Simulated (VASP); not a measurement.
# InSbH2 in VASP: notebook, part 2 of 2

VASP 6.6.1. Earlier steps stand in the parts before.

## Step 4: Single point, PBE+D3(BJ)

Contents of INCAR:

```
  PREC = Accurate
  ENCUT = 400
  EDIFF = 1E-6
  ISMEAR = 0
  SIGMA = 0.05
  LREAL = False
  LASPH = True
  NELM = 120
  ALGO = Normal
  ISIF = 2
  LWAVE = False
  LCHARG = False
  LDIPOL = True
  IDIPOL = 3
  DIPOL = 0.5 0.5 0.290
  GGA = PE
  IVDW = 12
  NBANDS = 18
  GGA_COMPAT = False
  NELMDL = -8
```

Contents of KPOINTS:

```
regular mesh
0
Gamma
  6 6 1
```

Contents of POSCAR:

```
InSbH2
1.0
    4.6453219063      0.0000000000      0.0000000000
   -2.3226609532      4.0229667796      0.0000000000
    0.0000000000      0.0000000000     18.7745581424
In Sb H
1 1 2
Direct
    0.3333333333      0.6666666667      0.2543100139
    0.6666666667      0.3333333333      0.2130542817
    0.2298055268      0.6149032630      0.3464559908
   -0.2298055268      0.3850967370      0.3464559908
```

Potentials or basis: VASP PAW PBE potentials, release 64 (In_d, Sb, H).

Started as:

```bash
> cat potpaw_PBE.64/In_d/POTCAR potpaw_PBE.64/Sb/POTCAR potpaw_PBE.64/H/POTCAR > POTCAR
> mpirun -np 1 vasp_std > vasp.out
```

OUTCAR:

```text
PREC = Accurate
   ENCUT = 400
   EDIFF = 1E-6
   ISMEAR = 0
   LREAL = False
   LASPH = True
   NELM = 120
   ISIF = 2
   GGA = PE
   IVDW = 12
   NELMDL = -8
 IVDW          = 12

 ion  position               nearest neighbor table
   1  0.333  0.667  0.254-   3 1.78   2 2.79   2 2.79   2 2.79
   2  0.667  0.333  0.213-   1 2.79   1 2.79   1 2.79
   3  0.230  0.615  0.346-   1 1.78
   4  0.770  0.385  0.346-

  LATTYP: Found a hexagonal cell.
 ALAT       =     4.6453219063
 C/A-ratio  =     4.0416054089

  Lattice vectors:

 A1 = (   4.6453219063,   0.0000000000,   0.0000000000)
 A2 = (  -2.3226609532,   4.0229667796,   0.0000000000)
 A3 = (   0.0000000000,   0.0000000000,  18.7745581424)

Analysis of symmetry for initial positions (statically):
=====================================================================
 Subroutine PRICEL returns:
 Original cell was already a primitive cell.

 Routine SETGRP: Setting up the symmetry group for a
 hexagonal supercell.

 Subroutine GETGRP returns: Found  2 space group operations
 (whereof  2 operations were pure point group operations)
 out of a pool of 24 trial point group operations.

The static configuration has the point symmetry C_1h.

[... 163 lines left out ...]
      1     -17.1637      2.00000
      2     -17.1552      2.00000
      3     -17.1187      2.00000
      4     -16.9865      2.00000
      5     -16.9734      2.00000
      6     -12.7560      2.00000
[... 250 lines left out ...]
      5     -16.9856      2.00000
      6     -11.4722      2.00000
[... 10 lines left out ...]
     17       3.8945      0.00000
     18       4.1883      0.00000

------------------------ aborting loop because EDIFF is reached ----------------------------------------

 vacuum level on the upper side and lower side of the slab       (xc-potential included)         0.592        -0.608

 Edisp (eV)   -0.40311

 E8    (eV) :    -0.1847

  FORCE on cell =-STRESS in cart. coord.  units (eV):
  Direction    XX          YY          ZZ          XY          YZ          ZX
  --------------------------------------------------------------------------------------
  -------------------------------------------------------------------------------------
  Total       2.05519     1.54741    -4.43126     0.43976     0.30617     0.53029
  in kB       9.38494     7.06615   -20.23513     2.00813     1.39809     2.42156
  external pressure =       -1.26 kB  Pullay stress =        0.00 kB

 VOLUME and BASIS-vectors are now :
 -----------------------------------------------------------------------------
  energy-cutoff  :      400.00
  volume of cell :      350.86
      direct lattice vectors                 reciprocal lattice vectors
     4.645321906  0.000000000  0.000000000     0.215270334  0.124286385  0.000000000
    -2.322660953  4.022966780  0.000000000     0.000000000  0.248572771  0.000000000
     0.000000000  0.000000000 18.774558142     0.000000000  0.000000000  0.053263570

 POSITION                                       TOTAL-FORCE (eV/Angst)
 -----------------------------------------------------------------------------------
     -0.00000      2.68198      4.77456         0.238893      0.137925      0.944808
      2.32266      1.34099      4.00000        -0.377081     -0.217708      1.074800
     -0.36069      2.47374      6.50456         0.153100      0.088393      0.116469
      2.68335      1.54923      6.50456        -0.014913     -0.008610     -2.136077
 -----------------------------------------------------------------------------------
    total drift:                               -0.000083     -0.000141     -0.000292

  FREE ENERGIE OF THE ION-ELECTRON SYSTEM (eV)
  ---------------------------------------------------
  free  energy   TOTEN  =       -10.8484664722 eV

  energy  without entropy=      -10.8483646655  energy(sigma->0) =      -10.84841557

 vacuum level on the upper side and lower side of the slab         2.527         1.284
```

OSZICAR:

```text
N       E                     dE             d eps       ncg     rms          rms(c)
DAV:   1     0.993063488563E+02    0.99306E+02   -0.64676E+03   532   0.641E+02
DAV:   2    -0.281567007967E+01   -0.10212E+03   -0.99828E+02   544   0.188E+02
DAV:   3    -0.108996654098E+02   -0.80840E+01   -0.80609E+01   606   0.637E+01
[... 18 lines left out ...]
DAV:  22    -0.104453241966E+02   -0.32647E-04   -0.24516E-06   420   0.533E-03    0.131E-03
DAV:  23    -0.104453410323E+02   -0.16836E-04   -0.11697E-06   390   0.436E-03    0.715E-04
DAV:  24    -0.104453477368E+02   -0.67046E-05   -0.35240E-07   418   0.216E-03    0.541E-04
DAV:  25    -0.104453513373E+02   -0.36005E-05   -0.27826E-07   394   0.125E-03    0.192E-04
DAV:  26    -0.104453519127E+02   -0.57540E-06   -0.14858E-08   442   0.736E-04
   1 F= -.10848466E+02 E0= -.10848416E+02  d E =-.101807E-03
```

It took 4 min on 1 thread of Intel Xeon 8259CL, shared host; peak memory 0.35 GiB.

What came out:

- Free energy: -10.8485 eV
- Largest force: 2.136 eV/Å
- Band gap on the k mesh: 0.18 eV (least direct gap 0.45 eV)
- Dispersion energy per atom: -0.101 eV

Forces on the atoms (eV/Å):
```
In   0.239  0.138  0.945
Sb  -0.377 -0.218  1.075
H    0.153  0.088  0.116
H   -0.015 -0.009 -2.136
```

Caveat: spin-orbit coupling is left out, which moves the levels of the heavy elements.

## Step 5: Single point, PBE+D3(BJ)

Contents of INCAR:

```
ALGO = Normal ; DIPOL = 0.5 0.5 0.282
EDIFF = 1E-6 ; ENCUT = 400
GGA = PE ; GGA_COMPAT = F
IDIPOL = 3 ; ISIF = 2
ISMEAR = 0 ; IVDW = 12
LASPH = T ; LCHARG = F
LDIPOL = T ; LREAL = F
LWAVE = F ; NBANDS = 18
NELM = 120 ; NELMDL = -8
PREC = Accurate ; SIGMA = 0.05
```

Contents of KPOINTS:

```
k-points
0
Gamma
  6 6 1
```

Edit POSCAR of step 4 so:

```diff
@@ -10,3 +10,3 @@
     0.6666666667      0.3333333333      0.2130542817
-    0.2298055268      0.6149032630      0.3464559908
-   -0.2298055268      0.3850967370      0.3464559908
+    0.2777800716      0.6388906397      0.3294116482
+   -0.2777800716      0.3611093603      0.3294116482
```

Started as:

```bash
> cat potpaw_PBE.64/In_d/POTCAR potpaw_PBE.64/Sb/POTCAR potpaw_PBE.64/H/POTCAR > POTCAR
> mpirun -np 1 vasp_std > vasp.out
```

Run time: 3.6 min. Hardware: 1 thread of Intel Xeon 8259CL, shared host; peak memory 0.35 GiB.

Results (log left out):

```
Free energy                : -10.8885 eV
Largest force              : 6.477 eV/Å
Band gap on the k mesh     : 1.09 eV
Dispersion energy per atom : -0.101 eV
```

Forces on the atoms (eV/Å):
```
In   0.996  0.575 -5.656
Sb  -0.051 -0.030  1.535
H   -0.578 -0.334  6.442
H   -0.367 -0.212 -2.321
```

Levels at points of the mesh, in eV from the valence-band top:
```tsv
k point	band 8	band 9	band 10	band 11	band 12	band 13
(0.00, 0.00, 0.00)	-1.38	-0.05	0.00	1.09	2.49	4.18
(0.50, 0.00, 0.00)	-2.41	-1.58	-1.14	1.89	2.54	5.10
(0.00, 0.50, 0.00)	-2.70	-1.30	-1.12	1.68	2.76	4.80
```

Caveat: spin-orbit coupling is left out, which moves the levels of the heavy elements.

## Step 6: The runs side by side

```tsv
cell	gap on the mesh (eV)	largest force (eV/Å)
as given, atomic positions A	0.65	4.06
as given, atomic positions B	0.29	2.51
as given, atomic positions C	0.18	2.14
as given, atomic positions D	1.09	6.48
```

Alike in all rows: task single point; level PBE+D3(BJ); potentials or basis VASP PAW PBE potentials, release 64 (In_d, Sb, H); no spin polarisation; k mesh 6 × 6 × 1; cutoff (eV) 400; smearing gaussian 0.05 eV.

Caveats: spin-orbit coupling is left out, which moves the levels of the heavy elements.

Total energies depend on the potentials used, so only differences within one code and one set of settings carry meaning.
